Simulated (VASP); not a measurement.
# Hf3H in VASP: relaxation of the atoms with PBE

Aim: the relaxation of the atoms of Hf3H with PBE.

All numbers are computed with VASP 6.6.1; they aren't measurements. Logs are shortened: lines on timing, memory, paths and dates and some standing lists are left out, and cuts for length are marked.

### Step 1. The cell of the first run

The cell holds a slab with vacuum, 4 atoms: a = 3.070 Å, b = 3.070 Å, c = 20.281 Å, α = 90.00°, β = 90.00°, γ = 109.47°.

### Step 2. Relaxation of the atoms, PBE

The input, INCAR:

```
  PREC = Accurate
  ENCUT = 520
  EDIFF = 1E-7
  ISMEAR = 0
  SIGMA = 0.1
  LREAL = False
  LASPH = True
  NELM = 100
  ALGO = Normal
  ISIF = 2
  LWAVE = False
  LCHARG = False
  LDIPOL = True
  IDIPOL = 3
  DIPOL = 0.5 0.5 0.359
  GGA = PE
  IBRION = 2
  NSW = 36
  EDIFFG = -0.025
```

The input, KPOINTS:

```
Automatic mesh
0
Gamma
  9 9 1
```

The input, POSCAR:

```
Hf3H
1.0
    3.0697355021      0.0000000000      0.0000000000
   -1.0232451674      2.8941743867      0.0000000000
    0.0000000000      0.0000000000     20.2814081478
Hf H
3 1
Selective dynamics
Direct
    0.5000000000      0.5000000000      0.1972249644  F F F
    0.0000000000      0.0000000000      0.3153436029  F F F
    0.5000000000      0.5000000000      0.4329782273  F F F
    0.8333333333      1.0000000000      0.4901261490  F F T
```

Potentials or basis: VASP PAW PBE potentials, release 64 (Hf_pv, H).

On the command line:

```console
$ cat potpaw_PBE.64/Hf_pv/POTCAR potpaw_PBE.64/H/POTCAR > POTCAR
$ mpirun -np 1 vasp_std > vasp.out
```

OUTCAR:

```text
PREC = Accurate
   ENCUT = 520
   EDIFF = 1E-7
   ISMEAR = 0
   LREAL = False
   LASPH = True
   NELM = 100
   ISIF = 2
   GGA = PE
   IBRION = 2
   NSW = 36
   EDIFFG = -0.025

 ion  position               nearest neighbor table
   1  0.500  0.500  0.197-   2 2.98   2 2.98   2 3.47   2 3.47
   2  0.000  0.000  0.315-   3 2.97   3 2.97   1 2.98   1 2.98   3 3.46   3 3.46   1 3.47   1 3.47

   3  0.500  0.500  0.433-   4 1.92   2 2.97   2 2.97   2 3.46   2 3.46
   4  0.833  0.000  0.490-   3 1.92

  LATTYP: Found a base centered orthorhombic cell.
 ALAT       =     3.5446252370
 B/A-ratio  =     1.4142135624
 C/A-ratio  =     5.7217355268

  Lattice vectors:

 A1 = (   3.0697355021,   0.0000000000,   0.0000000000)
 A2 = (  -1.0232451674,   2.8941743867,   0.0000000000)
 A3 = (   0.0000000000,   0.0000000000,  20.2814081478)

Analysis of symmetry for initial positions (statically):
=====================================================================
 Subroutine PRICEL returns:
 Original cell was already a primitive cell.

 Routine SETGRP: Setting up the symmetry group for a
 base centered orthorhombic supercell.

 Subroutine GETGRP returns: Found  1 space group operations
 (whereof  1 operations were pure point group operations)
 out of a pool of  8 trial point group operations.

The static configuration has the point symmetry C_1 .

Analysis of symmetry for dynamics (positions and initial velocities):
=====================================================================
 Subroutine PRICEL returns:
 Original cell was already a primitive cell.

 Routine SETGRP: Setting up the symmetry group for a
 base centered orthorhombic supercell.

 Subroutine GETGRP returns: Found  1 space group operations
 (whereof  1 operations were pure point group operations)
 out of a pool of  8 trial point group operations.

The dynamic configuration has the point symmetry C_1 .

Analysis of constrained symmetry for selective dynamics:
=====================================================================
 Subroutine PRICEL returns:
 Original cell was already a primitive cell.

 Routine SETGRP: Setting up the symmetry group for a
 base centered orthorhombic supercell.
[... 134 lines left out ...]
   GGA     = PE    functional components
   LHFCALC =     F    Hartree Fock is set to
   AEXX    =    0.0000 exact exchange contribution
   IVDW    =     0    specifies the selected vdW correction
   LEPSILON=     F    determine dielectric tensor
   LRPA    =     F    only Hartree local field effects (RPA)
 conjugate gradient relaxation of ions
 non-spin polarized calculation
 Gauss-broadening in eV      SIGMA  =   0.10
  energy-cutoff  :      520.00
  volume of cell :      180.19
 maximum number of plane-waves:      4883
   NGX = 11   NGY = 11   NGZ = 75

--------------------------------------- Ionic step        1  -------------------------------------------

 number of electron      31.0000003 magnetization

 Free energy of the ion-electron system (eV)
  ---------------------------------------------------
  ext. energy  EPLUGINS =         0.00000000
  ---------------------------------------------------
  free energy    TOTEN  =       -31.52684388 eV

  energy without entropy =      -31.49661938  energy(sigma->0) =      -31.51173163

------------------------ aborting loop because EDIFF is reached ----------------------------------------

 vacuum level on the upper side and lower side of the slab       (xc-potential included)         0.002        -0.085

  FORCE on cell =-STRESS in cart. coord.  units (eV):
  Direction    XX          YY          ZZ          XY          YZ          ZX
  --------------------------------------------------------------------------------------
  -------------------------------------------------------------------------------------
  Total       -1.7485650     -1.3077170      0.9819094      0.3317305      1.2779140      0.1185693
  in kB      -15.5477879    -11.6278814      8.7308841      2.9496618     11.3628810      1.0542878
  external PRESSURE =      -6.1482617 kB  Pullay stress =       0.0000000 kB
[... 95 lines left out ...]
  FREE ENERGIE OF THE ION-ELECTRON SYSTEM (eV)
  ---------------------------------------------------
  free  energy   TOTEN  =       -31.5287019658 eV

  energy  without entropy=      -31.4983282352  energy(sigma->0) =      -31.51351510

 dipolmoment           0.000000      0.000000     -0.005627 electrons x Angstroem

--------------------------------------- Ionic step        4  -------------------------------------------

 number of electron      31.0000002 magnetization

------------------------ aborting loop because EDIFF is reached ----------------------------------------
[... 33 lines left out ...]
--------------------------------------- Ionic step        5  -------------------------------------------

 number of electron      31.0000002 magnetization

 dipolmoment           0.000000      0.000000      0.003449 electrons x Angstroem

 Free energy of the ion-electron system (eV)
  ---------------------------------------------------
  ext. energy  EPLUGINS =         0.00000000
  ---------------------------------------------------
  free energy    TOTEN  =       -31.52887236 eV

  energy without entropy =      -31.49843156  energy(sigma->0) =      -31.51365196

 E-fermi :  -0.7281     XC(G=0):  -5.2152

 val. band max:       -0.7283461073   @ k =   0.1111   0.3333   0.0000
 cond. band min:      -0.7063540456   @ k =   0.0000   0.0000   0.0000
 fundamental gap:      0.0219920616
 Fermi energy:        -0.7281121192

 k-point     1 :       0.0000    0.0000    0.0000
  band No.  band energies     occupation
      1     -31.5598      2.00000
      2     -31.4103      2.00000
      3     -31.0479      2.00000
      4     -31.0058      2.00000
      5     -30.9055      2.00000
      6     -30.8608      2.00000
[... 505 lines left out ...]
      6     -31.1495      2.00000
[... 11 lines left out ...]
     18      -0.1401      0.00000
     19       0.5987      0.00000

 [... further k-points ...]

------------------------ aborting loop because EDIFF is reached ----------------------------------------

 vacuum level on the upper side and lower side of the slab       (xc-potential included)        -0.087        -0.216

  FORCE on cell =-STRESS in cart. coord.  units (eV):
  Direction    XX          YY          ZZ          XY          YZ          ZX
  --------------------------------------------------------------------------------------
  -------------------------------------------------------------------------------------
  Total       -1.7649782     -1.4610838      0.8333806      0.2684997      1.1903574      0.0733149
  in kB      -15.6937300    -12.9915791      7.4102044      2.3874298     10.5843501      0.6518970
  external PRESSURE =      -7.0917016 kB  Pullay stress =       0.0000000 kB
[... 19 lines left out ...]
  FREE ENERGIE OF THE ION-ELECTRON SYSTEM (eV)
  ---------------------------------------------------
  free  energy   TOTEN  =       -31.5288723579 eV

  energy  without entropy=      -31.4984315579  energy(sigma->0) =      -31.51365196

 reached required accuracy - stopping structural energy minimisation

 vacuum level on the upper side and lower side of the slab         3.397         3.272
```

OSZICAR:

```text
N       E                     dE             d eps       ncg     rms          rms(c)
DAV:   1     0.892562037823E+02    0.89256E+02   -0.17157E+04  2286   0.133E+03
DAV:   2    -0.271857650758E+02   -0.11644E+03   -0.11267E+03  1944   0.262E+02
[... 105 lines left out ...]
DAV:  11    -0.315288714418E+02   -0.14508E-06   -0.94158E-08  1046   0.195E-03    0.649E-04
DAV:  12    -0.315288716101E+02   -0.16828E-06   -0.21350E-08   917   0.778E-04    0.523E-04
DAV:  13    -0.315288718113E+02   -0.20126E-06   -0.21356E-08   967   0.642E-04    0.154E-03
DAV:  14    -0.315288720717E+02   -0.26031E-06   -0.35100E-08  1015   0.699E-04    0.297E-04
DAV:  15    -0.315288722584E+02   -0.18672E-06   -0.24831E-08   962   0.359E-04    0.518E-04
DAV:  16    -0.315288723579E+02   -0.99493E-07   -0.95328E-09   933   0.216E-04
   5 F= -.31528872E+02 E0= -.31513652E+02  d E =-.202848E-02
```

Wall time 34 min (1 thread of AMD EPYC 7R43 (Zen 3), shared host); peak memory 0.32 GiB.

What came out:

```
Free energy               : -31.5289 eV
Energy gained by relaxing : 0.5 meV/atom
Ionic steps               : 5
Band gap on the k mesh    : zero (an odd number of electrons rules out a gap without spin polarisation)
```

Step by step:
```csv
step,energy change (eV),largest force on free atoms (eV/Å),pressure (GPa)
1,0.0000,0.1226,-0.61
2,-0.0007,0.1006,-0.63
3,-0.0019,0.0352,-0.68
4,-0.0008,0.0933,-0.78
5,-0.0020,0.0006,-0.71
```

Final structure:
```
Hf H
1.0
     3.06974    0.00000    0.00000
    -1.02325    2.89417    0.00000
     0.00000    0.00000   20.28141
Hf H
3 1
Direct
  0.50000 0.50000 0.19723
  0.00000 0.00000 0.31534
  0.50000 0.50000 0.43298
  0.83333 0.00000 0.49177
```

Caveat: spin-orbit coupling is left out, which moves the levels of the heavy elements.

The gap in the log of VASP goes by the Fermi energy; the results here count the filled bands.